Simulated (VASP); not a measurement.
Set up this calculation in VASP 6.6.1, as the native input.

* Task: single point
* Functional: PBE
* Potentials or basis: VASP PAW PBE potentials, release 64 (Ga_d, N, O)
* Cutoff: 520 eV
* k mesh: 1 × 1 × 1, shifted
* Occupations: fermi-dirac, width 0.01 eV
* Spin: no spin polarisation
* Dipole correction: no
* Further INCAR settings: LREAL = Auto; ALGO = Normal; EDIFF = 1e-06; NBANDS = 169; ISYM = -1

The structure of Ga16N16O (a cell with a defect) lies in POSCAR:

```
Ga16N16O
1.0
    6.4372426900      0.0000000000      0.0000000000
   -3.2186213500      5.5748157000      0.0000000000
    0.0000000000      0.0000000000     10.4870679900
Ga N O
16 16 1
Direct
    0.3355286232      0.1828112452      0.2581661531
    0.1562661871      0.3393211725      0.4999754941
    0.3334211308      0.1757789051      0.7384369976
    0.1650813052      0.3321090956      0.9989740707
    0.3355609263      0.6658490970      0.2542501872
    0.1586637896      0.8393355497      0.4975333434
    0.3319762629      0.6652024389      0.7445182970
    0.1631182585      0.8357329194      0.9536964011
    0.8311921787      0.1684148949      0.2472002663
    0.6615853323      0.3347073877      0.5007044872
    0.8300231432      0.1672440938      0.7515513399
    0.6583868788      0.3331125368      0.9962627314
    0.8127833988      0.6570909600      0.2597683168
    0.6583967165      0.8402785405      0.5005480087
    0.8223894531      0.6629221841      0.7409598190
    0.6666747136      0.8331787542      0.9985296186
    0.3292954578      0.1784934343      0.4462118492
    0.1656568082      0.3420082569      0.1891482922
    0.3370231325      0.1825933008      0.9220772679
    0.1578085697      0.3348632673      0.6858931407
    0.3267748193      0.6706476413      0.4417790563
    0.1554187683      0.8273403549      0.2378646732
    0.3338930302      0.6651715859      0.9339585678
    0.1623621185      0.8345074080      0.6876095403
    0.8263851868      0.1699796103      0.4356352991
    0.6601367249      0.3332219575      0.1878131239
    0.8302173498      0.1677291323      0.9398086300
    0.6662265006      0.3313722102      0.6853867074
    0.8190542347      0.6670103910      0.4462692532
    0.6625995563      0.8331595608      0.1883717167
    0.8186968399      0.6596691618      0.9267229896
    0.6633761312      0.8384087029      0.6868335370
    0.1521756350     -0.0661203921      0.1143300493
```

One way to write it, as run:

INCAR

```
  ALGO = Normal
  EDIFF = 1E-6
  ENCUT = 520
  GGA = PE
  GGA_COMPAT = False
  ISIF = 2
  ISMEAR = -1
  ISYM = -1
  LASPH = True
  LCHARG = False
  LREAL = Auto
  LWAVE = False
  NBANDS = 169
  NELM = 120
  PREC = Accurate
  SIGMA = 0.01
```

KPOINTS

```
explicit points
1
Reciprocal
  0.25000000   0.25000000   0.25000000 1
```

Potentials or basis: VASP PAW PBE potentials, release 64 (Ga_d, N, O).

Run with:

```sh
$ cat potpaw_PBE.64/Ga_d/POTCAR potpaw_PBE.64/N/POTCAR potpaw_PBE.64/O/POTCAR > POTCAR
$ mpirun -np 1 vasp_std > vasp.out
```

It gave:

```json
{
 "Pressure": "4.4 GPa",
 "Largest force": "0.155 eV/Å",
 "Band gap on the k mesh": "3.74 eV"
}
```

It took 3.3 min on 1 thread of Intel(R) Xeon(R) Platinum 8488C (Sapphire Rapids) (shared host), peak memory 0.44 GiB.
